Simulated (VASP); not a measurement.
# CdS (F-43m) in VASP: G0W0 quasiparticle levels with PBE

Aim: the G0W0 quasiparticle levels of CdS with PBE.

Everything below comes from runs of VASP 6.6.1. Logs are shortened: lines on timing, memory, paths and dates and some standing lists are left out, and cuts for length are marked.

## 1. The cell of the first run

Symmetry: F-43m, No. 216, cubic system. Conventional cell: a = 5.833 Å, b = 5.833 Å, c = 5.833 Å, α = 90.00°, β = 90.00°, γ = 90.00°. Within 3.3 Å of Cd (site symmetry -43m) lie 4 S at 2.53 Å. Within 3.3 Å of S (site symmetry -43m) lie 4 Cd at 2.53 Å.

## 2. G0W0 quasiparticle levels, PBE

File POSCAR:

```
CdS
1.0
    0.0000000000      2.9165000000      2.9165000000
    2.9165000000      0.0000000000      2.9165000000
    2.9165000000      2.9165000000      0.0000000000
Cd S
1 1
Direct
    0.0000000000      0.0000000000      0.0000000000
    0.2500000000      0.2500000000      0.2500000000
```

File INCAR.step1:

```
SYSTEM = CdS
PREC     = Accurate       ! precision mode
ENCUT    = 500            ! plane-wave cutoff, eV
EDIFF    = 1E-8           ! SCF threshold, eV
ISMEAR   = 0              ! smearing method
SIGMA    = 0.01           ! smearing width, eV
LREAL    = .FALSE.        ! projectors in reciprocal space
LASPH    = .TRUE.         ! aspherical terms in the spheres
NELM     = 80             ! most SCF steps
ALGO     = Normal         ! electronic algorithm
LWAVE    = .TRUE.         ! write WAVECAR
LCHARG   = .FALSE.        ! write CHGCAR
GGA      = PE             ! functional
```

File INCAR.step2:

```
SYSTEM = CdS
PREC     = Accurate       ! precision mode
ENCUT    = 500            ! plane-wave cutoff, eV
EDIFF    = 1E-8           ! SCF threshold, eV
ISMEAR   = 0              ! smearing method
SIGMA    = 0.01           ! smearing width, eV
LREAL    = .FALSE.        ! projectors in reciprocal space
LASPH    = .TRUE.         ! aspherical terms in the spheres
NELM     = 1              ! most SCF steps
ALGO     = Exact          ! electronic algorithm
LWAVE    = .TRUE.         ! write WAVECAR
LCHARG   = .FALSE.        ! write CHGCAR
GGA      = PE             ! functional
NBANDS   = 109            ! bands
LOPTICS  = .TRUE.         ! frequency-dependent dielectric function
ISTART   = 1
```

File INCAR.step3:

```
SYSTEM = CdS
PREC     = Accurate       ! precision mode
ENCUT    = 500            ! plane-wave cutoff, eV
EDIFF    = 1E-8           ! SCF threshold, eV
ISMEAR   = 0              ! smearing method
SIGMA    = 0.01           ! smearing width, eV
LREAL    = .FALSE.        ! projectors in reciprocal space
LASPH    = .TRUE.         ! aspherical terms in the spheres
ALGO     = EVGW0          ! electronic algorithm
LWAVE    = .FALSE.        ! write WAVECAR
LCHARG   = .FALSE.        ! write CHGCAR
GGA      = PE             ! functional
NELMGW   = 1            
NBANDS   = 109            ! bands
ENCUTGW  = 80.0           ! cutoff of the response function
NOMEGA   = 48             ! frequency points
PRECFOCK = Fast         
ISTART   = 1            
NBANDSGW = 17
```

File KPOINTS:

```
regular mesh
0
G
  4 4 4
  0 0 0
```

Potentials or basis: VASP PAW PBE potentials, release 64 (Cd_GW, S_GW).

Run with:

```
> cat potpaw_PBE.64/Cd_GW/POTCAR potpaw_PBE.64/S_GW/POTCAR > POTCAR
> cp INCAR.step1 INCAR
> mpirun -np 1 vasp_std > vasp.out
> cp INCAR.step2 INCAR
> mpirun -np 1 vasp_std > vasp.out
> cp INCAR.step3 INCAR
> mpirun -np 1 vasp_std > vasp.out
```

OUTCAR:

```text
SYSTEM = CdS
   PREC = Accurate
   ENCUT = 500
   EDIFF = 1E-8
   ISMEAR = 0
   LREAL = .FALSE.
   LASPH = .TRUE.
   GGA = PE
   NELMGW = 1
   ENCUTGW = 80.0
   PRECFOCK = Fast
   ISTART = 1

 ion  position               nearest neighbor table
   1  0.000  0.000  0.000-   2 2.53   2 2.53   2 2.53   2 2.53
   2  0.250  0.250  0.250-   1 2.53   1 2.53   1 2.53   1 2.53

  LATTYP: Found a face centered cubic cell.
 ALAT       =     5.8330000000

  Lattice vectors:

 A1 = (   0.0000000000,   2.9165000000,   2.9165000000)
 A2 = (   2.9165000000,   0.0000000000,   2.9165000000)
 A3 = (   2.9165000000,   2.9165000000,   0.0000000000)

Analysis of symmetry for initial positions (statically):
=====================================================================
 Subroutine PRICEL returns:
 Original cell was already a primitive cell.

 Routine SETGRP: Setting up the symmetry group for a
 face centered cubic supercell.

 Subroutine GETGRP returns: Found 24 space group operations
 (whereof 24 operations were pure point group operations)
 out of a pool of 48 trial point group operations.

The static configuration has the point symmetry T_d .

Analysis of symmetry for dynamics (positions and initial velocities):
=====================================================================
 Subroutine PRICEL returns:
 Original cell was already a primitive cell.

 Routine SETGRP: Setting up the symmetry group for a
 face centered cubic supercell.

 Subroutine GETGRP returns: Found 24 space group operations
 (whereof 24 operations were pure point group operations)
 out of a pool of 48 trial point group operations.

The dynamic configuration has the point symmetry T_d .

 Subroutine INISYM returns: Found 24 space group operations
 (whereof 24 operations are pure point group operations),
 and found     1 'primitive' translations

----------------------------------------------------------------------------------------

                                     Primitive cell

  volume of cell :      49.6153

  direct lattice vectors                    reciprocal lattice vectors
     0.000000000  2.916500000  2.916500000    -0.171438368  0.171438368  0.171438368
     2.916500000  0.000000000  2.916500000     0.171438368 -0.171438368  0.171438368
     2.916500000  2.916500000  0.000000000     0.171438368  0.171438368 -0.171438368

  length of vectors
     4.124553855  4.124553855  4.124553855     0.296939964  0.296939964  0.296939964

  position of ions in fractional coordinates (direct lattice)
     0.000000000  0.000000000  0.000000000
     0.250000000  0.250000000  0.250000000

  ion indices of the primitive-cell ions
   primitive index   ion index
                 1           1
                 2           2

----------------------------------------------------------------------------------------

 KPOINTS: regular mesh

Automatic generation of k-mesh.
 Grid dimensions read from file:
 generate k-points for:    4    4    4

 Generating k-lattice:

  Cartesian coordinates                     Fractional coordinates (reciprocal lattice)
    -0.042859592  0.042859592  0.042859592     0.250000000  0.000000000  0.000000000
     0.042859592 -0.042859592  0.042859592     0.000000000  0.250000000  0.000000000
     0.042859592  0.042859592 -0.042859592     0.000000000  0.000000000  0.250000000

  Length of vectors
     0.074234991  0.074234991  0.074234991

  Shift w.r.t. Gamma in fractional coordinates (k-lattice)
     0.000000000  0.000000000  0.000000000

 Subroutine IBZKPT returns following result:
 ===========================================

 Found      8 irreducible k-points:

 Following reciprocal coordinates:
            Coordinates               Weight
  0.000000  0.000000  0.000000      1.000000
  0.250000  0.000000  0.000000      8.000000
  0.500000  0.000000  0.000000      4.000000
  0.250000  0.250000  0.000000      6.000000
  0.500000  0.250000  0.000000     24.000000
 -0.250000  0.250000  0.000000     12.000000
  0.500000  0.500000  0.000000      3.000000
 -0.250000  0.500000  0.250000      6.000000
   k-points           NKPTS =      8   k-points in BZ     NKDIM =     64   number of bands    NBANDS=    109
   number of dos      NEDOS =    301   number of ions     NIONS =      2
   total plane-waves  NPLWV =  27000
   dimension x,y,z NGX =    30 NGY =   30 NGZ =   30
   dimension x,y,z NGXF=    60 NGYF=   60 NGZF=   60
   ions per type =               1   1
   NGX,Y,Z   is equivalent  to a cutoff of  12.09, 12.09, 12.09 a.u.
   NGXF,Y,Z  is equivalent  to a cutoff of  24.18, 24.18, 24.18 a.u.
 SYSTEM =  CdS
   PREC   = accura    normal or accurate (medium, high low for compatibility)
   ISTART =      1    job   : 0-new  1-cont  2-samecut
   ICHARG =      0    charge: 1-file 2-atom 10-const
   ISPIN  =      1    spin polarized calculation?
   LNONCOLLINEAR =      F non collinear calculations
   LSORBIT =      F    spin-orbit coupling
   LASPH  =      T    aspherical Exc in radial PAW
   ENCUT  =  500.0 eV  36.75 Ry    6.06 a.u.   7.52  7.52  7.52*2*pi/ulx,y,z
   NELM   =     60;   NELMIN=  2; NELMDL=  0     # of ELM steps
   EDIFF  = 0.1E-07   stopping-criterion for ELM
   LREAL  =      F    real-space projection
   EDIFFG = 0.1E-06   stopping-criterion for IOM
   NSW    =      0    number of steps for IOM
   IBRION =     -1    ionic relax: 0-MD 1-quasi-New 2-CG
   NFREE  =      0    steps in history (QN), initial steepest desc. (CG)
   ISIF   =      0    stress and relaxation
   ISYM   =      3    0-nonsym 1-usesym 2-fastsym
   POTIM  = 0.5000    time-step for ionic-motion
   TEBEG  =    0.0;   TEEND  =   0.0 temperature during run
   PSTRESS=    0.0 pullay stress
   NELECT =      18.0000    total number of electrons
   NUPDOWN=      -1.0000    fix difference up-down
   EMIN   =  10.00;   EMAX   =-10.00  energy-range for DOS
   EFERMI =   0.00;   METHOD = LEGACY
   ISMEAR =     0;   SIGMA  =   0.01  broadening in eV -4-tet -1-fermi 0-gaus
   EFERMI_NEDOS =   21; number of points for ismear=-14 and -15
   IALGO  =     38    algorithm
   IMIX   =      4    mixing-type and parameters
     AMIX     =   0.40;   BMIX     =  1.00
     AMIX_MAG =   1.60;   BMIX_MAG =  1.00
  volume/ion in A,a.u.               =      24.81       167.41
  Fermi-wavevector in a.u.,A,eV,Ry     =   1.167599  2.206442 18.548649  1.363287
  Thomas-Fermi vector in A             =   2.304097
   LORBIT       =      0    0 simple, 1 ext, 2 COOP (PROOUT), +10 PAW based schemes
   GGA     = PE    functional components
   LHFCALC =     T    Hartree Fock is set to
   PRECFOCK=fast      Normal, Fast or Accurate (Low or Medium for compatibility)
   ENCUT4O =  -1.0   cutoff for four orbital integrals eV
   NKREDX  =     1    reduce k-point grid by
   NKREDY  =     1    reduce k-point grid by
   NKREDZ  =     1    reduce k-point grid by
   AEXX    =    1.0000 exact exchange contribution
   HFSCREEN=    0.0000 screening length (either q_TF or 0.3 A-1)
   HFSCREENC=   0.0000 screening length for correlation (either q_TF or 0.3 A-1)
   ENCUTFOCK=  -1.0 apply spherical cutoff to Coloumb kernel
   IVDW    =     0    specifies the selected vdW correction
   LEPSILON=     F    determine dielectric tensor
   LRPA    =     F    only Hartree local field effects (RPA)
   LRPAFORCE           =     F    calculate RPA forces
   ENCUTGW             =  80.0    cutoff for response function in eV
   ENCUTGWSOFT         =  64.0    soft cutoff for Coulomb kernel in GW response function in eV
   ENCUTLF             =  -1.0    cutoff for local field effects
   NELMGW              =     1    number of iterations in solving QP/BSE equation
   NELMHF              =     1    number of iterations in the inner HF iteration
   NKREDLFX            =     1    NKREDLFY  =   1   NKREDLFZ  =   1
 non-spin polarized calculation
 Gauss-broadening in eV      SIGMA  =   0.01
  energy-cutoff  :      500.00
  volume of cell :       49.62
 maximum number of plane-waves:      1283
  NGX = 18; NGY = 18; NGZ = 18
   NGX = 15   NGY = 15   NGZ = 15
 maximum number of plane-waves:        92
 NGX is ok and might be reduce to    14

 QP shifts <psi_nk| G(iteration)W_0 |psi_nk>: iteration 1
 for sc-GW calculations column KS-energies equals QP-energies in previous step
 and V_xc(KS)=  KS-energies - (<T + V_ion + V_H > + <T+V_H+V_ion>^1  + <V_x>^1)

 k-point   1 :       0.0000    0.0000    0.0000
  band No.  KS-energies  QP-energies   sigma(KS)   V_xc(KS)     V^pw_x(r,r')   Z            occupation Imag(sigma)

      1      -9.6916      -9.9219     -13.3766     -12.9992     -20.9179       0.6103       2.0000       1.0814
      2      -5.0717      -6.8018     -17.6494     -15.1661     -22.9122       0.6967       2.0000       0.4254
      3      -5.0717      -6.8018     -17.6494     -15.1661     -22.9122       0.6967       2.0000       0.4254
      4      -5.0717      -6.8018     -17.6494     -15.1661     -22.9122       0.6967       2.0000       0.4254
      5      -4.5942      -6.4522     -18.1257     -15.4980     -23.2405       0.7070       2.0000       0.3789
      6      -4.5942      -6.4522     -18.1257     -15.4980     -23.2405       0.7070       2.0000       0.3789
[... 9 lines left out ...]
     16      14.1049      14.1626      -7.8619      -7.9386      -2.4398       0.7516       0.0000      -0.3398
     17      15.9425      15.8558      -7.3644      -7.2492      -2.1300       0.7530       0.0000      -0.4448

 k-point   2 :       0.2500    0.0000    0.0000
  band No.  KS-energies  QP-energies   sigma(KS)   V_xc(KS)     V^pw_x(r,r')   Z            occupation Imag(sigma)

      1      -9.4775      -9.7321     -13.6734     -13.2678     -21.1351       0.6278       2.0000       1.0711
      2      -5.0007      -6.7422     -17.7225     -15.2264     -22.9737       0.6977       2.0000       0.4236
      3      -5.0007      -6.7422     -17.7225     -15.2264     -22.9737       0.6977       2.0000       0.4236
      4      -4.8251      -6.5265     -17.4274     -14.9981     -22.6108       0.7004       2.0000       0.4271
      5      -4.5899      -6.4523     -18.1261     -15.4992     -23.2461       0.7090       2.0000       0.3808
      6      -4.5899      -6.4523     -18.1261     -15.4992     -23.2461       0.7090       2.0000       0.3808
[... 9 lines left out ...]
     16      13.9629      13.8441      -7.1906      -7.0340      -2.1375       0.7583       0.0000      -0.3120
     17      17.6571      17.8646      -8.2922      -8.5639      -2.6625       0.7635       0.0000      -0.6018

 k-point   3 :       0.5000    0.0000    0.0000
  band No.  KS-energies  QP-energies   sigma(KS)   V_xc(KS)     V^pw_x(r,r')   Z            occupation Imag(sigma)
[... 85 lines left out ...]
      1      -9.1315      -9.4382     -14.2393     -13.7706     -21.5815       0.6544       2.0000       1.0353
      2      -4.8591      -6.6372     -17.4761     -14.9496     -22.5804       0.7038       2.0000       0.4013
      3      -4.7234      -6.5224     -18.0816     -15.5275     -23.3052       0.7044       2.0000       0.4196
      4      -4.7234      -6.5224     -18.0816     -15.5275     -23.3052       0.7044       2.0000       0.4196
      5      -4.5072      -6.3814     -18.2281     -15.5935     -23.3597       0.7114       2.0000       0.3806
      6      -4.1472      -5.8311     -17.7220     -15.3386     -22.8484       0.7065       2.0000       0.4057
[... 9 lines left out ...]
     16      15.9054      16.5060     -10.1664     -10.9743      -4.7275       0.7436       0.0000      -0.4289
     17      15.9054      16.5060     -10.1664     -10.9743      -4.7275       0.7436       0.0000      -0.4289

 k-point   8 :      -0.2500    0.5000    0.2500
  band No.  KS-energies  QP-energies   sigma(KS)   V_xc(KS)     V^pw_x(r,r')   Z            occupation Imag(sigma)

      1      -9.1332      -9.4347     -14.2337     -13.7699     -21.5837       0.6502       2.0000       1.0304
      2      -4.8403      -6.6081     -17.7161     -15.1999     -22.8981       0.7026       2.0000       0.4139
      3      -4.8200      -6.6272     -17.9654     -15.4021     -23.1836       0.7050       2.0000       0.4185
      4      -4.6329      -6.4850     -18.1274     -15.5104     -23.2790       0.7077       2.0000       0.3975
      5      -4.5867      -6.4345     -18.0618     -15.4523     -23.1861       0.7081       2.0000       0.3840
      6      -3.9616      -5.6501     -18.0508     -15.6649     -23.1979       0.7077       2.0000       0.4048
[... 9 lines left out ...]
     16      15.7603      16.4959     -10.7225     -11.7185      -5.1530       0.7386       0.0000      -0.4629
     17      15.9336      16.5641      -9.8995     -10.7482      -4.2925       0.7429       0.0000      -0.4476
```

Run time: 3 min. Hardware: 1 thread of AMD EPYC 9R45 (Zen 5), shared host; peak memory 0.49 GiB.

Results:

| Quantity | Value |
| --- | --- |
| Quasiparticle gap | 1.85 eV |
| Least direct quasiparticle gap | 1.85 eV |
| Band gap of the starting levels on the mesh | 1.13 eV |
| Least direct gap of the starting levels on the mesh | 1.13 eV |

Caveat: the k points lie up to 0.47 Å⁻¹ apart; bands, screening cutoff and mesh are small and nothing is extrapolated, so the quasiparticle values aren't converged.
